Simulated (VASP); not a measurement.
# CuCl (R3m) in VASP: single point with PBEsol

Aim: the single point of CuCl with PBEsol.

All numbers are computed with VASP 6.6.1; they aren't measurements. Logs are shortened: lines on timing, memory, paths and dates and some standing lists are left out, and cuts for length are marked.

## (1) The cell of the first run

The typed cell holds 2 atoms: a = 3.740 Å, b = 3.740 Å, c = 3.740 Å, α = 60.01°, β = 60.01°, γ = 60.01°.

## (2) Single point, PBEsol

Contents of INCAR:

```
ALGO     = Normal         # electronic algorithm
EDIFF    = 1E-6           # SCF threshold, eV
ENCUT    = 600            # plane-wave cutoff, eV
GGA      = PS             # functional
GGA_COMPAT= False        
ISIF     = 2              # what is computed and relaxed
ISMEAR   = 0              # smearing method
LASPH    = True           # aspherical terms in the spheres
LCHARG   = False          # write CHGCAR
LREAL    = False          # projectors in reciprocal space
LWAVE    = False          # write WAVECAR
NBANDS   = 16             # bands
NELM     = 120            # most SCF steps
PREC     = Accurate       # precision mode
SIGMA    = 0.02           # smearing width, eV
```

Contents of KPOINTS:

```
k-points
0
Gamma
  18 18 18
```

Contents of POSCAR:

```
CuCl
1.0
    1.8704937165      1.0799300508      3.0536456372
   -1.8704937165      1.0799300508      3.0536456372
    0.0000000000     -2.1598601015      3.0536456372
Cu Cl
1 1
Direct
    0.9914807342      0.9914807342      0.9914807342
    0.2415192658      0.2415192658      0.2415192658
```

Potentials or basis: VASP PAW PBE potentials, release 64 (Cu, Cl).

Started as:

```console
cat potpaw_PBE.64/Cu/POTCAR potpaw_PBE.64/Cl/POTCAR > POTCAR
mpirun -np 1 vasp_std > vasp.out
```

OUTCAR:

```text
EDIFF = 1E-6
   ENCUT = 600
   GGA = PS
   ISIF = 2
   ISMEAR = 0
   LASPH = True
   LREAL = False
   NELM = 120
   PREC = Accurate

 ion  position               nearest neighbor table
   1  0.991  0.991  0.991-   2 2.29   2 2.29   2 2.29   2 2.29
   2  0.242  0.242  0.242-   1 2.29   1 2.29   1 2.29   1 2.29

  LATTYP: Found a trigonal (rhomboedric) cell.
 ALAT       =     3.7402870659
 COS(alpha) =     0.4998127329

  Lattice vectors:

 A1 = (   1.8704937165,   1.0799300508,   3.0536456372)
 A2 = (  -1.8704937165,   1.0799300508,   3.0536456372)
 A3 = (   0.0000000000,  -2.1598601015,   3.0536456372)

Analysis of symmetry for initial positions (statically):
=====================================================================
 Subroutine PRICEL returns:
 Original cell was already a primitive cell.

 Routine SETGRP: Setting up the symmetry group for a
 trigonal (rhombohedral) supercell.

 Subroutine GETGRP returns: Found  6 space group operations
 (whereof  6 operations were pure point group operations)
 out of a pool of 12 trial point group operations.

The static configuration has the point symmetry C_3v.

Analysis of symmetry for dynamics (positions and initial velocities):
=====================================================================
 Subroutine PRICEL returns:
 Original cell was already a primitive cell.

 Routine SETGRP: Setting up the symmetry group for a
 trigonal (rhombohedral) supercell.

 Subroutine GETGRP returns: Found  6 space group operations
 (whereof  6 operations were pure point group operations)
 out of a pool of 12 trial point group operations.

The dynamic configuration has the point symmetry C_3v.

 Subroutine INISYM returns: Found  6 space group operations
 (whereof  6 operations are pure point group operations),
 and found     1 'primitive' translations

----------------------------------------------------------------------------------------

                                     Primitive cell

  volume of cell :      37.0102

  direct lattice vectors                    reciprocal lattice vectors
     1.870493716  1.079930051  3.053645637     0.267309104  0.154330983  0.109159141
    -1.870493716  1.079930051  3.053645637    -0.267309104  0.154330983  0.109159141
     0.000000000 -2.159860102  3.053645637     0.000000000 -0.308661967  0.109159141

  length of vectors
     3.740287066  3.740287066  3.740287066     0.327395674  0.327395674  0.327395674

  position of ions in fractional coordinates (direct lattice)
     0.991480734  0.991480734  0.991480734
     0.241519266  0.241519266  0.241519266

  ion indices of the primitive-cell ions
   primitive index   ion index
                 1           1
                 2           2

----------------------------------------------------------------------------------------

 KPOINTS: k-points

Automatic generation of k-mesh.
 Grid dimensions read from file:
 generate k-points for:   18   18   18

 Generating k-lattice:

  Cartesian coordinates                     Fractional coordinates (reciprocal lattice)
     0.014850506  0.008573944  0.006064397     0.055555556  0.000000000 -0.000000000
    -0.014850506  0.008573944  0.006064397     0.000000000  0.055555556 -0.000000000
     0.000000000 -0.017147887  0.006064397    -0.000000000 -0.000000000  0.055555556

  Length of vectors
     0.018188649  0.018188649  0.018188649

  Shift w.r.t. Gamma in fractional coordinates (k-lattice)
     0.000000000  0.000000000  0.000000000

 Subroutine IBZKPT returns following result:
 ===========================================

 Found    580 irreducible k-points:

 Following reciprocal coordinates:
            Coordinates               Weight
  0.000000  0.000000  0.000000      1.000000
  0.055556  0.000000  0.000000      6.000000
  0.111111  0.000000  0.000000      6.000000
  0.166667  0.000000 -0.000000      6.000000
  0.222222  0.000000 -0.000000      6.000000
  0.277778  0.000000  0.000000      6.000000
[... 16 lines left out ...]
 -0.277778  0.055556 -0.000000     12.000000
 -0.222222  0.055556  0.000000     12.000000
 [... further k-points ...]
   k-points           NKPTS =    580   k-points in BZ     NKDIM =    580   number of bands    NBANDS=     16
   number of dos      NEDOS =    301   number of ions     NIONS =      2
   total plane-waves  NPLWV =  27000
   dimension x,y,z NGX =    30 NGY =   30 NGZ =   30
   dimension x,y,z NGXF=    60 NGYF=   60 NGZF=   60
   ions per type =               1   1
   NGX,Y,Z   is equivalent  to a cutoff of  13.33, 13.33, 13.33 a.u.
   NGXF,Y,Z  is equivalent  to a cutoff of  26.67, 26.67, 26.67 a.u.
 SYSTEM =  unknown system
   PREC   = accura    normal or accurate (medium, high low for compatibility)
   ISTART =      0    job   : 0-new  1-cont  2-samecut
   ICHARG =      2    charge: 1-file 2-atom 10-const
   ISPIN  =      1    spin polarized calculation?
   LNONCOLLINEAR =      F non collinear calculations
   LSORBIT =      F    spin-orbit coupling
   LASPH  =      T    aspherical Exc in radial PAW
   ENCUT  =  600.0 eV  44.10 Ry    6.64 a.u.   7.47  7.47  7.47*2*pi/ulx,y,z
   NELM   =    120;   NELMIN=  2; NELMDL= -5     # of ELM steps
   EDIFF  = 0.1E-05   stopping-criterion for ELM
   LREAL  =      F    real-space projection
   EDIFFG = 0.1E-04   stopping-criterion for IOM
   NSW    =      0    number of steps for IOM
   IBRION =     -1    ionic relax: 0-MD 1-quasi-New 2-CG
   NFREE  =      0    steps in history (QN), initial steepest desc. (CG)
   ISIF   =      2    stress and relaxation
   ISYM   =      2    0-nonsym 1-usesym 2-fastsym
   POTIM  = 0.5000    time-step for ionic-motion
   TEBEG  =    0.0;   TEEND  =   0.0 temperature during run
   PSTRESS=    0.0 pullay stress
   NELECT =      18.0000    total number of electrons
   NUPDOWN=      -1.0000    fix difference up-down
   EMIN   =  10.00;   EMAX   =-10.00  energy-range for DOS
   EFERMI =   0.00;   METHOD = LEGACY
   ISMEAR =     0;   SIGMA  =   0.02  broadening in eV -4-tet -1-fermi 0-gaus
   EFERMI_NEDOS =   21; number of points for ismear=-14 and -15
   IALGO  =     38    algorithm
   IMIX   =      4    mixing-type and parameters
     AMIX     =   0.40;   BMIX     =  1.00
     AMIX_MAG =   1.60;   BMIX_MAG =  1.00
  volume/ion in A,a.u.               =      18.51       124.88
  Fermi-wavevector in a.u.,A,eV,Ry     =   1.287434  2.432898 22.551481  1.657487
  Thomas-Fermi vector in A             =   2.419449
   LORBIT       =      0    0 simple, 1 ext, 2 COOP (PROOUT), +10 PAW based schemes
   GGA     = PS    functional components
   LHFCALC =     F    Hartree Fock is set to
   AEXX    =    0.0000 exact exchange contribution
   IVDW    =     0    specifies the selected vdW correction
   LEPSILON=     F    determine dielectric tensor
   LRPA    =     F    only Hartree local field effects (RPA)
 non-spin polarized calculation
 Gauss-broadening in eV      SIGMA  =   0.02
  energy-cutoff  :      600.00
  volume of cell :       37.01
 maximum number of plane-waves:      1258
 NGX is ok and might be reduce to    30

 number of electron      18.0000005 magnetization

 Free energy of the ion-electron system (eV)
  ---------------------------------------------------
  ext. energy  EPLUGINS =         0.00000000
  ---------------------------------------------------
  free energy    TOTEN  =        -7.06167343 eV

  energy without entropy =       -7.06167343  energy(sigma->0) =       -7.06167343

 E-fermi :   4.5411     XC(G=0): -10.0013

 val. band max:        4.4365227623   @ k =   0.0000   0.0000   0.0000
 cond. band min:       4.9937304556   @ k =   0.0000   0.0000   0.0000
 fundamental gap:      0.5572076933
 Fermi energy:         4.5410800047

 k-point     1 :       0.0000    0.0000    0.0000
  band No.  band energies     occupation
      1     -12.9135      2.00000
      2      -0.7990      2.00000
      3      -0.7990      2.00000
      4      -0.7978      2.00000
      5       2.6864      2.00000
      6       2.6864      2.00000
[... 8 lines left out ...]
     15      16.3053      0.00000
     16      17.4071      0.00000

 k-point     2 :       0.0556    0.0000    0.0000
  band No.  band energies     occupation
      1     -12.8985      2.00000
      2      -0.8676      2.00000
      3      -0.7974      2.00000
      4      -0.7963      2.00000
      5       2.6837      2.00000
      6       2.6837      2.00000
[... 8 lines left out ...]
     15      16.1357      0.00000
     16      17.5826      0.00000

 k-point     3 :       0.1111    0.0000    0.0000
  band No.  band energies     occupation
      1     -12.8548      2.00000
      2      -1.0578      2.00000
      3      -0.7929      2.00000
      4      -0.7919      2.00000
      5       2.6772      2.00000
      6       2.6773      2.00000
[... 8 lines left out ...]
     15      15.7947      0.00000
     16      17.7837      0.00000

 k-point     4 :       0.1667    0.0000   -0.0000
  band No.  band energies     occupation
      1     -12.7867      2.00000
      2      -1.3307      2.00000
      3      -0.7865      2.00000
      4      -0.7856      2.00000
      5       2.6714      2.00000
      6       2.6715      2.00000
[... 8 lines left out ...]
     15      15.5104      0.00000
     16      17.4437      0.00000
[... 324 lines left out ...]
 k-point    22 :      -0.3333    0.0556    0.0000
  band No.  band energies     occupation
      1     -12.4789      2.00000
      2      -2.2975      2.00000
      3      -0.8205      2.00000
      4      -0.7546      2.00000
      5       2.6793      2.00000
      6       2.7407      2.00000
[... 8 lines left out ...]
     15      16.5298      0.00000
     16      16.8792      0.00000

 k-point    23 :      -0.2778    0.0556   -0.0000
  band No.  band energies     occupation
      1     -12.5658      2.00000
      2      -2.0460      2.00000
      3      -0.8214      2.00000
      4      -0.7560      2.00000
      5       2.6534      2.00000
      6       2.7197      2.00000
[... 8 lines left out ...]
     15      16.1407      0.00000
     16      16.9108      0.00000

 k-point    24 :      -0.2222    0.0556    0.0000
  band No.  band energies     occupation
      1     -12.6593      2.00000
      2      -1.7545      2.00000
      3      -0.8209      2.00000
      4      -0.7609      2.00000
      5       2.6414      2.00000
      6       2.7037      2.00000
[... 8 lines left out ...]
     15      15.8132      0.00000
     16      17.2165      0.00000

 [... further k-points ...]
[... 5 lines left out ...]
  --------------------------------------------------------------------------------------
  -------------------------------------------------------------------------------------
  Total        0.0608726      0.0608726      0.0646164      0.0000000      0.0000000     -0.0000000
  in kB        2.6351825      2.6351825      2.7972511      0.0000000      0.0000000     -0.0000000
  external PRESSURE =       2.6892054 kB  Pullay stress =       0.0000000 kB

 VOLUME and BASIS-vectors are now :
 -----------------------------------------------------------------------------
  energy-cutoff  :      600.00
  volume of cell :       37.01
      direct lattice vectors                 reciprocal lattice vectors
     1.870493716  1.079930051  3.053645637     0.267309104  0.154330983  0.109159141
    -1.870493716  1.079930051  3.053645637    -0.267309104  0.154330983  0.109159141
     0.000000000 -2.159860102  3.053645637     0.000000000 -0.308661967  0.109159141

 POSITION                                       TOTAL-FORCE (eV/Angst)
 -----------------------------------------------------------------------------------
      0.00000      0.00000      9.08289         0.000000     -0.000000     -0.000516
      0.00000      0.00000      2.21254         0.000000      0.000000      0.000516
 -----------------------------------------------------------------------------------
    total drift:                                0.000000      0.000000      0.000083

  FREE ENERGIE OF THE ION-ELECTRON SYSTEM (eV)
  ---------------------------------------------------
  free  energy   TOTEN  =        -7.0616734268 eV

  energy  without entropy=       -7.0616734268  energy(sigma->0) =       -7.06167343
```

Run time: 10 min. Hardware: 1 thread of Oxide Virtual Turin-like, shared host; peak memory 0.47 GiB.

Results:

```yaml
Free_energy: -7.0617 eV
Pressure: 0.3 GPa
Band_gap_on_the_k_mesh: 0.56 eV
```

Caveat: semilocal functionals underestimate gaps, and a narrow one can read as zero; the PAW data sets were made with another functional, which shifts forces and pressure a little.
